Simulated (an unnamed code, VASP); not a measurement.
## NiO2: VASP beside the unnamed code

```
Ni O
1.0
     2.40421   -1.38806    0.00140
     2.40421    1.38806    0.00140
    -1.58265    0.00000    4.62946
Ni O
1 2
Direct
  0.00000 0.00000 0.00000
  0.73335 0.73335 0.20300
  0.26665 0.26665 0.79700
```

Alike in both runs: functional r2SCAN; k mesh 8 × 8 × 4; occupations gaussian, width 0.1 eV; no spin polarisation.

The unnamed code relaxed the structure, and its values are those at the end. VASP's run is a single point on that final structure, the one shown.

```csv
,VASP,unnamed code
version,VASP 6.6.1,unnamed code
potentials or method,"VASP PAW PBE potentials, release 64 (Ni_sv_GW, O), cutoff 660 eV","scalar-relativistic, plane waves, PAW"
valence electrons in the cell,30,30
```

|  | VASP | unnamed code | unnamed code less VASP |
| --- | --- | --- | --- |
| gap on the k mesh at the Fermi level (eV) | 1.46 | 1.49 | +0.023 |
| least direct gap on the mesh (eV) | 1.68 | 1.70 | +0.020 |
| pressure (GPa) | -0.4 | -0.1 | +0.31 |
| rms of the force components (eV/Å) | 0.022 | 0.006 | -0.0156 |

VASP's potentials were made for PBE, not for r2SCAN. With one functional, cell and mesh, what is left measures potentials, basis and numerics.
